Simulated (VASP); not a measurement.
# Rh (Fm-3m) in VASP: a series of runs

Rh is run at these levels: vdW-DF2; tasks: equation of state.

Program: VASP 6.6.1. These are calculated values, not measurements. Logs are shortened: lines on timing, memory, paths and dates and some standing lists are left out, and cuts for length are marked.

### 1 The cell of the first run

Symmetry: Fm-3m, No. 225, cubic system. Conventional cell: a = 3.796 Å, b = 3.796 Å, c = 3.796 Å, α = 90.00°, β = 90.00°, γ = 90.00°. Within 3.5 Å of Rh (site symmetry m-3m) lie 12 Rh at 2.68 Å.

### 2 Equation of state, vdW-DF2

File POSCAR.step1:

```
Rh
1.0
    0.0000000000      1.8458277038      1.8458277038
    1.8458277038      0.0000000000      1.8458277038
    1.8458277038      1.8458277038      0.0000000000
Rh
1
Direct
    0.0000000000      0.0000000000      0.0000000000
```

File POSCAR.step2:

```
Rh
1.0
    0.0000000000      1.8722002341      1.8722002341
    1.8722002341      0.0000000000      1.8722002341
    1.8722002341      1.8722002341      0.0000000000
Rh
1
Direct
    0.0000000000      0.0000000000      0.0000000000
```

File POSCAR.step3:

```
Rh
1.0
    0.0000000000      1.8978500000      1.8978500000
    1.8978500000      0.0000000000      1.8978500000
    1.8978500000      1.8978500000      0.0000000000
Rh
1
Direct
    0.0000000000      0.0000000000      0.0000000000
```

File POSCAR.step4:

```
Rh
1.0
    0.0000000000      1.9228245745      1.9228245745
    1.9228245745      0.0000000000      1.9228245745
    1.9228245745      1.9228245745      0.0000000000
Rh
1
Direct
    0.0000000000      0.0000000000      0.0000000000
```

File POSCAR.step5:

```
Rh
1.0
    0.0000000000      1.9471667102      1.9471667102
    1.9471667102      0.0000000000      1.9471667102
    1.9471667102      1.9471667102      0.0000000000
Rh
1
Direct
    0.0000000000      0.0000000000      0.0000000000
```

File INCAR:

```
GGA      = ML             # functional
LUSE_VDW = True         
AGGAC    = 0.0          
ZAB_VDW  = -1.8867      
ISMEAR   = 2              # smearing method
SIGMA    = 0.1            # smearing width, eV
LWAVE    = False          # write WAVECAR
LCHARG   = False          # write CHGCAR
ISIF     = 2              # what is computed and relaxed
NSW      = 0              # ionic steps
PREC     = Accurate       # precision mode
LASPH    = True           # aspherical terms in the spheres
LREAL    = False          # projectors in reciprocal space
ALGO     = Normal         # electronic algorithm
EDIFF    = 1E-6           # SCF threshold, eV
NELM     = 120            # most SCF steps
GGA_COMPAT= False        
ENCUT    = 320            # plane-wave cutoff, eV
```

File KPOINTS:

```
Automatic mesh
0
Gamma
  16 16 16
  0 0 0
```

Potentials or basis: VASP PAW PBE potentials, release 64 (Rh_pv).

The run is started by

```
> cat potpaw_PBE.64/Rh_pv/POTCAR > POTCAR
> cp POSCAR.step1 POSCAR
> mpirun -np 1 vasp_std > vasp.out
> cp POSCAR.step2 POSCAR
> mpirun -np 1 vasp_std > vasp.out
> cp POSCAR.step3 POSCAR
> mpirun -np 1 vasp_std > vasp.out
> cp POSCAR.step4 POSCAR
> mpirun -np 1 vasp_std > vasp.out
> cp POSCAR.step5 POSCAR
> mpirun -np 1 vasp_std > vasp.out
```

OUTCAR:

```text
GGA = ML
   ISMEAR = 2
   ISIF = 2
   NSW = 0
   PREC = Accurate
   LASPH = True
   LREAL = False
   EDIFF = 1E-6
   NELM = 120
   ENCUT = 320

 Found    145 irreducible k-points:

 Following reciprocal coordinates:
            Coordinates               Weight
  0.000000  0.000000  0.000000      1.000000
  0.062500  0.000000  0.000000      8.000000
  0.125000  0.000000  0.000000      8.000000
  0.187500  0.000000  0.000000      8.000000
  0.250000  0.000000  0.000000      8.000000
  0.312500  0.000000  0.000000      8.000000
   k-points           NKPTS =    145   k-points in BZ     NKDIM =    145   number of bands    NBANDS=     11
   number of dos      NEDOS =    301   number of ions     NIONS =      1
   total plane-waves  NPLWV =   4096
   dimension x,y,z NGX =    16 NGY =   16 NGZ =   16
   dimension x,y,z NGXF=    32 NGYF=   32 NGZF=   32
   ions per type =               1
   NGX,Y,Z   is equivalent  to a cutoff of   9.66,  9.66,  9.66 a.u.
   NGXF,Y,Z  is equivalent  to a cutoff of  19.32, 19.32, 19.32 a.u.
 SYSTEM =  unknown system
   PREC   = accura    normal or accurate (medium, high low for compatibility)
   ISTART =      0    job   : 0-new  1-cont  2-samecut
   ICHARG =      2    charge: 1-file 2-atom 10-const
   ISPIN  =      1    spin polarized calculation?
   LNONCOLLINEAR =      F non collinear calculations
   LSORBIT =      F    spin-orbit coupling
   LASPH  =      T    aspherical Exc in radial PAW
   ENCUT  =  320.0 eV  23.52 Ry    4.85 a.u.   4.02  4.02  4.02*2*pi/ulx,y,z
   NELM   =    120;   NELMIN=  2; NELMDL=  0     # of ELM steps
   EDIFF  = 0.1E-05   stopping-criterion for ELM
   LREAL  =      F    real-space projection
   EDIFFG = 0.1E-04   stopping-criterion for IOM
   NSW    =      0    number of steps for IOM
   IBRION =     -1    ionic relax: 0-MD 1-quasi-New 2-CG
   NFREE  =      0    steps in history (QN), initial steepest desc. (CG)
   ISIF   =      2    stress and relaxation
   ISYM   =      2    0-nonsym 1-usesym 2-fastsym
   POTIM  = 0.5000    time-step for ionic-motion
   TEBEG  =    0.0;   TEEND  =   0.0 temperature during run

   SCALEE = 1.0000    scale energy and forces
   PSTRESS=    0.0 pullay stress
   NELECT =      15.0000    total number of electrons
   NUPDOWN=      -1.0000    fix difference up-down
   EMIN   =  10.00;   EMAX   =-10.00  energy-range for DOS
   EFERMI =   0.00;   METHOD = LEGACY
   ISMEAR =     2;   SIGMA  =   0.10  broadening in eV -4-tet -1-fermi 0-gaus
   EFERMI_NEDOS =   21; number of points for ismear=-14 and -15
   IALGO  =     38    algorithm
   IMIX   =      4    mixing-type and parameters
     AMIX     =   0.40;   BMIX     =  1.00
     AMIX_MAG =   1.60;   BMIX_MAG =  1.00
  volume/ion in A,a.u.               =      14.77        99.64
  Fermi-wavevector in a.u.,A,eV,Ry     =   1.645731  3.109980 36.850423  2.708430
  Thomas-Fermi vector in A             =   2.735478
   LORBIT       =      0    0 simple, 1 ext, 2 COOP (PROOUT), +10 PAW based schemes
   GGA     = ML    functional components
   LHFCALC =     F    Hartree Fock is set to
   AEXX    =    0.0000 exact exchange contribution
   IVDW_NL    =     1    kernel type
   BPARAM     = 6.3000
   IVDW    =     0    specifies the selected vdW correction
   LEPSILON=     F    determine dielectric tensor
   LRPA    =     F    only Hartree local field effects (RPA)

   CSHIFT  =0.1000    complex shift for real part using Kramers Kronig

   OMEGAMAX=  -1.0    maximum frequency
 non-spin polarized calculation
 Methfessel and Paxton  Order N= 2 SIGMA  =   0.10
  energy-cutoff  :      320.00
  volume of cell :       14.77
 maximum number of plane-waves:       202
   NGX =  9   NGY =  9   NGZ =  9

 number of electron      14.9999988 magnetization

 Free energy of the ion-electron system (eV)
  ---------------------------------------------------
  ext. energy  EPLUGINS =         0.00000000
  ---------------------------------------------------
  free energy    TOTEN  =        -2.99206781 eV

  energy without entropy =       -2.99159794  energy(sigma->0) =       -2.99195034

 E-fermi :  10.8298     XC(G=0): -13.2228

 val. band max:       10.8145109758   @ k =   0.5000   0.3125   0.1250
 cond. band min:      10.8375910599   @ k =  -0.3750   0.0625   0.0000
 fundamental gap:      0.0230800841
 Fermi energy:        10.8298267717

 k-point     1 :       0.0000    0.0000    0.0000
  band No.  band energies     occupation
      1     -35.4187      2.00000
      2     -35.4187      2.00000
      3     -35.4187      2.00000
      4       3.6543      2.00000
      5       8.1329      2.00000
      6       8.1329      2.00000
      7       8.1329      2.00000
      8       9.9331      2.00000
      9       9.9331      2.00000
     10      27.2091      0.00000
     11      32.1348      0.00000

 k-point     2 :       0.0625    0.0000    0.0000
  band No.  band energies     occupation
      1     -35.4408      2.00000
      2     -35.4217      2.00000
      3     -35.4217      2.00000
      4       3.8019      2.00000
      5       8.0746      2.00000
      6       8.1881      2.00000
      7       8.1881      2.00000
      8       9.9045      2.00000
      9       9.9045      2.00000
     10      27.4046      0.00000
     11      31.3218      0.00000

 k-point     3 :       0.1250    0.0000    0.0000
  band No.  band energies     occupation
      1     -35.5041      2.00000
      2     -35.4306      2.00000
      3     -35.4306      2.00000
      4       4.2205      2.00000
      5       7.9382      2.00000
      6       8.3248      2.00000
      7       8.3248      2.00000
      8       9.8521      2.00000
      9       9.8521      2.00000
     10      27.8825      0.00000
     11      29.6839      0.00000

 k-point     4 :       0.1875    0.0000    0.0000
  band No.  band energies     occupation
      1     -35.5986      2.00000
      2     -35.4439      2.00000
      3     -35.4439      2.00000
      4       4.8140      2.00000
      5       7.8534      2.00000
      6       8.4488      2.00000
      7       8.4488      2.00000
      8       9.8800      2.00000
      9       9.8800      2.00000
     10      27.5869      0.00000
     11      28.5960      0.00000

 k-point     5 :       0.2500    0.0000    0.0000
  band No.  band energies     occupation
      1     -35.7086      2.00000
      2     -35.4595      2.00000
      3     -35.4595      2.00000
      4       5.3458      2.00000
      5       8.0872      2.00000
      6       8.4470      2.00000
      7       8.4470      2.00000
      8      10.1034      2.00000
      9      10.1034      2.00000
     10      25.6497      0.00000
     11      28.5374      0.00000

 k-point     6 :       0.3125    0.0000    0.0000
  band No.  band energies     occupation
      1     -35.8166      2.00000
      2     -35.4747      2.00000
      3     -35.4747      2.00000
      4       5.5560      2.00000
      5       8.3322      2.00000
      6       8.3322      2.00000
      7       8.9012      2.00000
      8      10.4914      1.99992
      9      10.4914      1.99992
     10      23.5238      0.00000
     11      27.9877      0.00000

 [... further k-points ...]
[... 5 lines left out ...]
  --------------------------------------------------------------------------------------
  -------------------------------------------------------------------------------------
  Total        0.6814861      0.6814861      0.6814861      0.0000000      0.0000000      0.0000000
  in kB       73.9483027     73.9483027     73.9483027      0.0000000      0.0000000      0.0000000
  external PRESSURE =      73.9483027 kB  Pullay stress =       0.0000000 kB

 VOLUME and BASIS-vectors are now :
 -----------------------------------------------------------------------------
  energy-cutoff  :      320.00
  volume of cell :       14.77
      direct lattice vectors                 reciprocal lattice vectors
     0.000000000  1.947166710  1.947166710    -0.256783355  0.256783355  0.256783355
     1.947166710  0.000000000  1.947166710     0.256783355 -0.256783355  0.256783355
     1.947166710  1.947166710  0.000000000     0.256783355  0.256783355 -0.256783355

 POSITION                                       TOTAL-FORCE (eV/Angst)
 -----------------------------------------------------------------------------------
      0.00000      0.00000      0.00000        -0.000000      0.000000      0.000000
 -----------------------------------------------------------------------------------
    total drift:                                0.000000      0.000000      0.000000

  FREE ENERGIE OF THE ION-ELECTRON SYSTEM (eV)
  ---------------------------------------------------
  free  energy   TOTEN  =        -2.9920678102 eV

  energy  without entropy=       -2.9915979398  energy(sigma->0) =       -2.99195034

Total vdW correction in eV:      2.0877904
```

Run time: 65 s. Hardware: 1 thread of AMD EPYC 7R13 (Zen 3), shared host; peak memory 0.18 GiB.

What came out:

- Equilibrium volume: 15.35 Å³/atom (rough: see the caveat)
- Bulk modulus: 195 GPa (rough)

Energy against volume, from the lowest point:
```tsv
volume (Å³/atom)	energy (meV/atom)
12.578	443.37
13.125	255.86
13.671	126.90
14.218	44.70
14.765	0.00
```

Caveat: the minimum lies near or beyond the end of the volumes run; the PAW data sets were made with another functional, which shifts forces and pressure a little.

### 3 Equation of state, vdW-DF2

File POSCAR.step1:

```
Rh
1.0
    0.0000000000      1.8391155438      1.8391155438
    1.8391155438      0.0000000000      1.8391155438
    1.8391155438      1.8391155438      0.0000000000
Rh
1
Direct
    0.0000000000      0.0000000000      0.0000000000
```

File POSCAR.step2:

```
Rh
1.0
    0.0000000000      1.8591074964      1.8591074964
    1.8591074964      0.0000000000      1.8591074964
    1.8591074964      1.8591074964      0.0000000000
Rh
1
Direct
    0.0000000000      0.0000000000      0.0000000000
```

File POSCAR.step3:

```
Rh
1.0
    0.0000000000      1.8786784872      1.8786784872
    1.8786784872      0.0000000000      1.8786784872
    1.8786784872      1.8786784872      0.0000000000
Rh
1
Direct
    0.0000000000      0.0000000000      0.0000000000
```

File POSCAR.step4:

```
Rh
1.0
    0.0000000000      1.8978500000      1.8978500000
    1.8978500000      0.0000000000      1.8978500000
    1.8978500000      1.8978500000      0.0000000000
Rh
1
Direct
    0.0000000000      0.0000000000      0.0000000000
```

File POSCAR.step5:

```
Rh
1.0
    0.0000000000      1.9166418162      1.9166418162
    1.9166418162      0.0000000000      1.9166418162
    1.9166418162      1.9166418162      0.0000000000
Rh
1
Direct
    0.0000000000      0.0000000000      0.0000000000
```

File POSCAR.step6:

```
Rh
1.0
    0.0000000000      1.9350721950      1.9350721950
    1.9350721950      0.0000000000      1.9350721950
    1.9350721950      1.9350721950      0.0000000000
Rh
1
Direct
    0.0000000000      0.0000000000      0.0000000000
```

File POSCAR.step7:

```
Rh
1.0
    0.0000000000      1.9531580302      1.9531580302
    1.9531580302      0.0000000000      1.9531580302
    1.9531580302      1.9531580302      0.0000000000
Rh
1
Direct
    0.0000000000      0.0000000000      0.0000000000
```

Edit INCAR of step 2 so:

```diff
@@ -5,3 +5,3 @@
 ISMEAR   = 2              # smearing method
-SIGMA    = 0.1            # smearing width, eV
+SIGMA    = 0.05           # smearing width, eV
 LWAVE    = False          # write WAVECAR
@@ -14,5 +14,5 @@
 ALGO     = Normal         # electronic algorithm
-EDIFF    = 1E-6           # SCF threshold, eV
+EDIFF    = 1E-7           # SCF threshold, eV
 NELM     = 120            # most SCF steps
 GGA_COMPAT= False        
-ENCUT    = 320            # plane-wave cutoff, eV
+ENCUT    = 640            # plane-wave cutoff, eV
```

File KPOINTS:

```
Automatic mesh
0
Gamma
  23 23 23
  0 0 0
```

Potentials or basis: VASP PAW PBE potentials, release 64 (Rh_pv).

The run is started by

```
> cat potpaw_PBE.64/Rh_pv/POTCAR > POTCAR
> cp POSCAR.step1 POSCAR
> mpirun -np 1 vasp_std > vasp.out
> cp POSCAR.step2 POSCAR
> mpirun -np 1 vasp_std > vasp.out
> cp POSCAR.step3 POSCAR
> mpirun -np 1 vasp_std > vasp.out
> cp POSCAR.step4 POSCAR
> mpirun -np 1 vasp_std > vasp.out
> cp POSCAR.step5 POSCAR
> mpirun -np 1 vasp_std > vasp.out
> cp POSCAR.step6 POSCAR
> mpirun -np 1 vasp_std > vasp.out
> cp POSCAR.step7 POSCAR
> mpirun -np 1 vasp_std > vasp.out
```

OUTCAR:

```text
GGA = ML
   ISMEAR = 2
   ISIF = 2
   NSW = 0
   PREC = Accurate
   LASPH = True
   LREAL = False
   EDIFF = 1E-7
   NELM = 120
   ENCUT = 640

 ion  position               nearest neighbor table
   1  0.000  0.000  0.000-

  LATTYP: Found a face centered cubic cell.
 ALAT       =     3.9063160604

  Lattice vectors:

 A1 = (   0.0000000000,   1.9531580302,   1.9531580302)
 A2 = (   1.9531580302,   0.0000000000,   1.9531580302)
 A3 = (   1.9531580302,   1.9531580302,   0.0000000000)

[... 514 lines left out ...]
      4       5.3754      2.00000
      5       7.8816      2.00000
      6       7.9650      2.00000
      7      10.6879      0.84821
      8      11.1440      0.00000
      9      12.3962      0.00000
     10      18.5930      0.00000
     11      26.6433      0.00000

 [... further k-points ...]
[... 5 lines left out ...]
  --------------------------------------------------------------------------------------
  -------------------------------------------------------------------------------------
  Total        0.5649139      0.5649139      0.5649139     -0.0000000      0.0000000     -0.0000000
  in kB       60.7366268     60.7366268     60.7366268     -0.0000000      0.0000000     -0.0000000
  external PRESSURE =      60.7366268 kB  Pullay stress =       0.0000000 kB

 VOLUME and BASIS-vectors are now :
 -----------------------------------------------------------------------------
  energy-cutoff  :      640.00
  volume of cell :       14.90
      direct lattice vectors                 reciprocal lattice vectors
     0.000000000  1.953158030  1.953158030    -0.255995671  0.255995671  0.255995671
     1.953158030  0.000000000  1.953158030     0.255995671 -0.255995671  0.255995671
     1.953158030  1.953158030  0.000000000     0.255995671  0.255995671 -0.255995671

 POSITION                                       TOTAL-FORCE (eV/Angst)
 -----------------------------------------------------------------------------------
      0.00000      0.00000      0.00000         0.000000      0.000000      0.000000
 -----------------------------------------------------------------------------------
    total drift:                               -0.000000      0.000000      0.000000

  FREE ENERGIE OF THE ION-ELECTRON SYSTEM (eV)
  ---------------------------------------------------
  free  energy   TOTEN  =        -2.9863163369 eV

  energy  without entropy=       -2.9863801617  energy(sigma->0) =       -2.98633229

Total vdW correction in eV:      2.0978040
```

OUTCAR.step1:

```text
GGA = ML
   ISMEAR = 2
   ISIF = 2
   NSW = 0
   PREC = Accurate
   LASPH = True
[... 563 lines left out ...]
 -----------------------------------------------------------------------------------
      0.00000      0.00000      0.00000        -0.000000      0.000000     -0.000000
 -----------------------------------------------------------------------------------
    total drift:                               -0.000000      0.000000      0.000000

  FREE ENERGIE OF THE ION-ELECTRON SYSTEM (eV)
  ---------------------------------------------------
  free  energy   TOTEN  =        -2.4824272500 eV

  energy  without entropy=       -2.4825812045  energy(sigma->0) =       -2.48246574

Total vdW correction in eV:      1.9271312
```

It took 8.4 min on 1 thread of AMD EPYC 7R13 (Zen 3), shared host; peak memory 0.3 GiB.

What came out:

```yaml
Equilibrium_volume: "15.34 Å³/atom (rough: see the caveat)"
Bulk_modulus: 195 GPa (rough)
```

Energy against volume, from the lowest point:
| volume (Å³/atom) | energy (meV/atom) |
| --- | --- |
| 12.441 | 503.89 |
| 12.851 | 345.11 |
| 13.261 | 222.97 |
| 13.671 | 131.80 |
| 14.082 | 66.84 |
| 14.492 | 24.04 |
| 14.902 | 0.00 |

Caveat: the minimum lies near or beyond the end of the volumes run; the PAW data sets were made with another functional, which shifts forces and pressure a little.
